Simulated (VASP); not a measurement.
# Cu in VASP: notebook

Runs on Cu. Level: PBEsol. Tasks: single point.

Program: VASP 6.6.1. These are calculated values, not measurements. Logs are shortened: lines on timing, memory, paths and dates and some standing lists are left out, and cuts for length are marked.

### Step 1. The cell of the first run

The structure is hexagonal, space group P6_3/mmc (No. 194). Conventional cell: a = 2.534 Å, b = 2.534 Å, c = 4.113 Å, α = 90.00°, β = 90.00°, γ = 120.00°. Within 3.3 Å of Cu (site symmetry -6m2) lie 12 Cu at 2.52 to 2.53 Å.

This isn't the form of Cu at room conditions, which is fcc.

### Step 2. Single point, PBEsol

INCAR

```
SYSTEM = Cu
PREC = Accurate ; ENCUT = 520
EDIFF = 1E-6 ; ISMEAR = -1
SIGMA = 0.15 ; LREAL = .False.
LASPH = .True. ; NELM = 80
ALGO = Normal ; ISIF = 2
LWAVE = .False. ; LCHARG = .False.
GGA = PS ; NBANDS = 18
```

KPOINTS

```
regular mesh
0
Gamma
  16 16 9
  0 0 0
```

POSCAR

```
Cu
1.0
    2.5341000000      0.0000000000      0.0000000000
   -1.2670500000      2.1945900000      0.0000000000
    0.0000000000      0.0000000000      4.1125700000
Cu
2
Direct
    0.3333333333      0.6666666667      0.2500000000
    0.6666666667      0.3333333333      0.7500000000
```

Potentials or basis: VASP PAW PBE potentials, release 64 (Cu).

Started as:

```bash
> cat potpaw_PBE.64/Cu/POTCAR > POTCAR
> mpirun -np 1 vasp_std > vasp.out
```

OUTCAR:

```text
SYSTEM = Cu
   PREC = Accurate
   ENCUT = 520
   EDIFF = 1E-6
   ISMEAR = -1
   LREAL = .False.
   LASPH = .True.
   NELM = 80
   ISIF = 2
   GGA = PS

 ion  position               nearest neighbor table
   1  0.333  0.667  0.250-   2 2.52   2 2.52   2 2.52   2 2.52   2 2.52   2 2.52
   2  0.667  0.333  0.750-   1 2.52   1 2.52   1 2.52   1 2.52   1 2.52   1 2.52

  LATTYP: Found a hexagonal cell.
 ALAT       =     2.5341000000
 C/A-ratio  =     1.6228917564

  Lattice vectors:

 A1 = (   2.5341000000,   0.0000000000,   0.0000000000)
 A2 = (  -1.2670500000,   2.1945900000,   0.0000000000)
 A3 = (   0.0000000000,   0.0000000000,   4.1125700000)

Analysis of symmetry for initial positions (statically):
=====================================================================
 Subroutine PRICEL returns:
 Original cell was already a primitive cell.

 Routine SETGRP: Setting up the symmetry group for a
 hexagonal supercell.

 Subroutine GETGRP returns: Found 24 space group operations
 (whereof 12 operations were pure point group operations)
 out of a pool of 24 trial point group operations.

The static configuration has the point symmetry D_3d.
 The point group associated with its full space group is D_6h.

Analysis of symmetry for dynamics (positions and initial velocities):
=====================================================================
 Subroutine PRICEL returns:
 Original cell was already a primitive cell.

 Routine SETGRP: Setting up the symmetry group for a
 hexagonal supercell.

 Subroutine GETGRP returns: Found 24 space group operations
 (whereof 12 operations were pure point group operations)
 out of a pool of 24 trial point group operations.

The dynamic configuration has the point symmetry D_3d.
 The point group associated with its full space group is D_6h.

 Subroutine INISYM returns: Found 24 space group operations
 (whereof 12 operations are pure point group operations),
 and found     1 'primitive' translations

----------------------------------------------------------------------------------------

                                     Primitive cell

  volume of cell :      22.8713

  direct lattice vectors                    reciprocal lattice vectors
     2.534100000  0.000000000  0.000000000     0.394617418  0.227832989  0.000000000
    -1.267050000  2.194590000  0.000000000     0.000000000  0.455665979  0.000000000
     0.000000000  0.000000000  4.112570000     0.000000000  0.000000000  0.243156955

  length of vectors
[... 81 lines left out ...]
   NELM   =     80;   NELMIN=  2; NELMDL= -5     # of ELM steps
   EDIFF  = 0.1E-05   stopping-criterion for ELM
   LREAL  =      F    real-space projection
   EDIFFG = 0.1E-04   stopping-criterion for IOM
   NSW    =      0    number of steps for IOM
   IBRION =     -1    ionic relax: 0-MD 1-quasi-New 2-CG
   NFREE  =      0    steps in history (QN), initial steepest desc. (CG)
   ISIF   =      2    stress and relaxation
   ISYM   =      2    0-nonsym 1-usesym 2-fastsym
   POTIM  = 0.5000    time-step for ionic-motion
   TEBEG  =    0.0;   TEEND  =   0.0 temperature during run
   PSTRESS=    0.0 pullay stress
   NELECT =      22.0000    total number of electrons
   NUPDOWN=      -1.0000    fix difference up-down
   EMIN   =  10.00;   EMAX   =-10.00  energy-range for DOS
   EFERMI =   0.00;   METHOD = LEGACY
   ISMEAR =    -1;   SIGMA  =   0.15  broadening in eV -4-tet -1-fermi 0-gaus
   EFERMI_NEDOS =   21; number of points for ismear=-14 and -15
   IALGO  =     38    algorithm
   IMIX   =      4    mixing-type and parameters
     AMIX     =   0.40;   BMIX     =  1.00
     AMIX_MAG =   1.60;   BMIX_MAG =  1.00
  volume/ion in A,a.u.               =      11.44        77.17
  Fermi-wavevector in a.u.,A,eV,Ry     =   1.616041  3.053874 35.532797  2.611587
  Thomas-Fermi vector in A             =   2.710691
   LORBIT       =      0    0 simple, 1 ext, 2 COOP (PROOUT), +10 PAW based schemes
   GGA     = PS    functional components
   LHFCALC =     F    Hartree Fock is set to
   AEXX    =    0.0000 exact exchange contribution
   IVDW    =     0    specifies the selected vdW correction
   LEPSILON=     F    determine dielectric tensor
   LRPA    =     F    only Hartree local field effects (RPA)
 non-spin polarized calculation
  energy-cutoff  :      520.00
  volume of cell :       22.87
 maximum number of plane-waves:       634
 NGX is ok and might be reduce to    20

 number of electron      21.9999982 magnetization

 Free energy of the ion-electron system (eV)
  ---------------------------------------------------
  ext. energy  EPLUGINS =         0.00000000
  ---------------------------------------------------
  free energy    TOTEN  =        -8.62155024 eV

  energy without entropy =       -8.57439368  energy(sigma->0) =       -8.59797196

 E-fermi :   7.7793     XC(G=0): -13.0971

 val. band max:        7.7791535685   @ k =   0.3750   0.1250   0.3333
 cond. band min:       7.8420297042   @ k =   0.3125   0.0000   0.3333
 fundamental gap:      0.0628761357
 Fermi energy:         7.7792895239

 k-point     1 :       0.0000    0.0000    0.0000
  band No.  band energies     occupation
      1      -1.8331      2.00000
      2       2.5353      2.00000
      3       4.6924      2.00000
      4       4.7343      2.00000
      5       4.7344      2.00000
      6       4.9588      2.00000
[... 481 lines left out ...]
      5       4.5267      2.00000
      6       4.8839      2.00000
[... 10 lines left out ...]
     17      24.0439      0.00000
     18      25.0036      0.00000

 [... further k-points ...]

------------------------ aborting loop because EDIFF is reached ----------------------------------------

  FORCE on cell =-STRESS in cart. coord.  units (eV):
  Direction    XX          YY          ZZ          XY          YZ          ZX
  --------------------------------------------------------------------------------------
  -------------------------------------------------------------------------------------
  Total       -0.1981525     -0.1981516      0.0568214      0.0000000      0.0000000      0.0000000
  in kB      -13.8809654    -13.8809025      3.9804467      0.0000000      0.0000000      0.0000000
  external PRESSURE =      -7.9271404 kB  Pullay stress =       0.0000000 kB

 VOLUME and BASIS-vectors are now :
 -----------------------------------------------------------------------------
  energy-cutoff  :      520.00
  volume of cell :       22.87
      direct lattice vectors                 reciprocal lattice vectors
     2.534100000  0.000000000  0.000000000     0.394617418  0.227832989  0.000000000
    -1.267050000  2.194590000  0.000000000     0.000000000  0.455665979  0.000000000
     0.000000000  0.000000000  4.112570000     0.000000000  0.000000000  0.243156955

 POSITION                                       TOTAL-FORCE (eV/Angst)
 -----------------------------------------------------------------------------------
     -0.00000      1.46306      1.02814         0.000000      0.000000      0.000000
      1.26705      0.73153      3.08443        -0.000000     -0.000000      0.000000
 -----------------------------------------------------------------------------------
    total drift:                               -0.000000      0.000000     -0.000000

  FREE ENERGIE OF THE ION-ELECTRON SYSTEM (eV)
  ---------------------------------------------------
  free  energy   TOTEN  =        -8.6215502419 eV

  energy  without entropy=       -8.5743936768  energy(sigma->0) =       -8.59797196
```

It took 22 s on 1 thread of Intel Xeon 6975P-C (Granite Rapids), shared host; peak memory 0.17 GiB.

Results:

| Item | Value |
| --- | --- |
| Free energy | -8.6216 eV |
| Pressure | -0.8 GPa |
| Band gap on the k mesh | zero (bands 11 and 12 overlap by 5.29 eV) |

Levels at points of the mesh, in eV from the Fermi level:
```tsv
k point	band 9	band 10	band 11	band 12	band 13	band 14
(0.00, 0.00, 0.00)	-2.54	-1.74	-1.74	-1.05	4.01	21.54
(0.50, 0.00, 0.00)	-1.58	-1.55	-0.01	1.60	7.93	8.35
```

Caveat: the PAW data sets were made with another functional, which shifts forces and pressure a little.

### Step 3. Single point, PBEsol

INCAR

```
SYSTEM = Cu
  ALGO = Normal
  EDIFF = 1E-6
  ENCUT = 520
  GGA = PS
  ISIF = 2
  ISMEAR = -1
  LASPH = .TRUE.
  LCHARG = .FALSE.
  LREAL = .FALSE.
  LWAVE = .FALSE.
  NBANDS = 18
  NELM = 60
  PREC = Accurate
  SIGMA = 0.15
```

KPOINTS

```
k-points
0
G
  16 16 9
  0 0 0
```

POSCAR

```
Cu
1.0
    2.5341000000     -0.0126705000     -0.0126705000
   -1.2780229500      2.2009252500     -0.0046377000
   -0.0205628500     -0.0205628500      4.1125700000
Cu
2
Direct
    0.3333333333      0.6666666667      0.2500000000
    0.6666666667      0.3333333333      0.7500000000
```

Potentials or basis: VASP PAW PBE potentials, release 64 (Cu).

Started as:

```bash
> cat potpaw_PBE.64/Cu/POTCAR > POTCAR
> mpirun -np 1 vasp_std > vasp.out
```

Run time: 2.5 min. Hardware: 1 thread of Intel Xeon 6975P-C (Granite Rapids), shared host; peak memory 0.46 GiB.

The run converged. Its results:

| Quantity | Value |
| --- | --- |
| Free energy | -8.6204 eV |
| Pressure | -0.8 GPa |
| Largest force | 0.020 eV/Å |
| Band gap on the k mesh | zero (bands 11 and 12 overlap by 5.41 eV) |

Forces on the atoms (eV/Å):
```
Cu   0.020  0.000  0.001
Cu  -0.020  0.000 -0.001
```

Stress tensor (GPa, compression positive):
```
-1.38  0.64  0.51
 0.64 -1.36  0.51
 0.51  0.51  0.46
```

Levels at points of the mesh, in eV from the Fermi level:
```tsv
k point	band 7	band 8	band 9	band 10	band 11	band 12	band 13	band 14	band 15	band 16
(0.00, 0.00, 0.00)	-2.79	-2.55	-2.53	-1.74	-1.73	-1.05	4.01	21.47	21.96	22.26
(0.50, 0.00, 0.00)	-2.75	-1.65	-1.59	-1.54	0.03	1.66	7.90	8.52	10.87	11.52
(0.00, 0.50, 0.00)	-2.77	-1.65	-1.58	-1.55	0.00	1.60	7.87	8.41	10.85	11.40
(0.50, 0.50, 0.00)	-2.80	-1.66	-1.58	-1.55	-0.04	1.55	7.84	8.29	10.84	11.27
```

Caveat: the PAW data sets were made with another functional, which shifts forces and pressure a little.

### Step 4. Single point, PBEsol

INCAR

```
  PREC = Accurate
  ENCUT = 520
  EDIFF = 1E-7
  ISMEAR = -1
  SIGMA = 0.15
  LREAL = False
  LASPH = True
  NELM = 80
  ALGO = Normal
  ISIF = 2
  LWAVE = False
  LCHARG = True
  GGA = PS
  LELF = True
  LVHAR = True
  NBANDS = 18
```

KPOINTS

```
Automatic mesh
0
Gamma
  16 16 9
```

POSCAR

```
Cu
1.0
    2.5341000000     -0.0063352500     -0.0063352500
   -1.2725364750      2.1977576250     -0.0023188500
   -0.0102814250     -0.0102814250      4.1125700000
Cu
2
Direct
    0.3333333333      0.6666666667      0.2500000000
    0.6666666667      0.3333333333      0.7500000000
```

Started as:

```bash
> cat potpaw_PBE.64/Cu/POTCAR > POTCAR
> mpirun -np 1 vasp_std > vasp.out
```

It took 3 min on 1 thread of Intel Xeon 6975P-C (Granite Rapids), shared host; peak memory 0.47 GiB.

Results (log left out):

```
Free energy            : -8.6213 eV
Pressure               : -0.8 GPa
Largest force          : 0.010 eV/Å
Band gap on the k mesh : zero (bands 11 and 12 overlap by 5.35 eV)
```

Forces in eV/Å, atoms in the order of the input:
```
Cu   0.010  0.000  0.000
Cu  -0.010  0.000  0.000
```

Stress tensor (GPa, compression positive):
```
-1.36  0.32  0.25
 0.32 -1.35  0.25
 0.25  0.25  0.44
```

Levels at points of the mesh, in eV from the Fermi level:
```csv
k point,band 8,band 9,band 10,band 11,band 12,band 13,band 14,band 15
"(0.00, 0.00, 0.00)",-2.54,-2.54,-1.74,-1.74,-1.05,4.01,21.52,22.00
"(0.50, 0.00, 0.00)",-1.65,-1.59,-1.54,0.01,1.63,7.93,8.41,10.91
"(0.00, 0.50, 0.00)",-1.65,-1.58,-1.55,-0.01,1.60,7.91,8.37,10.89
"(0.50, 0.50, 0.00)",-1.66,-1.58,-1.55,-0.02,1.57,7.89,8.32,10.87
```

Caveat: the PAW data sets were made with another functional, which shifts forces and pressure a little.

### Step 5. The runs side by side

```csv
cell,gap on the mesh (eV),pressure (GPa),largest force (eV/Å)
"a = 2.534, b = 2.534, c = 4.113 Å, angles 90.0, 90.0, 120.0°, 2 atoms",none,-0.8,-
"a = 2.534, b = 2.545, c = 4.113 Å, angles 90.2, 90.6, 120.4°, 2 atoms",none,-0.8,0.02
"a = 2.534, b = 2.540, c = 4.113 Å, angles 90.1, 90.3, 120.2°, 2 atoms",none,-0.8,0.01
```

Alike in all rows: task single point; level PBEsol; potentials or basis VASP PAW PBE potentials, release 64 (Cu); no spin polarisation; k mesh 16 × 16 × 9; cutoff (eV) 520; smearing fermi-dirac 0.15 eV.

Caveats: the PAW data sets were made with another functional, which shifts forces and pressure a little.

Total energies depend on the potentials used, so only differences within one code and one set of settings carry meaning.

The gap in the log of VASP goes by the Fermi energy; the results here count the filled bands.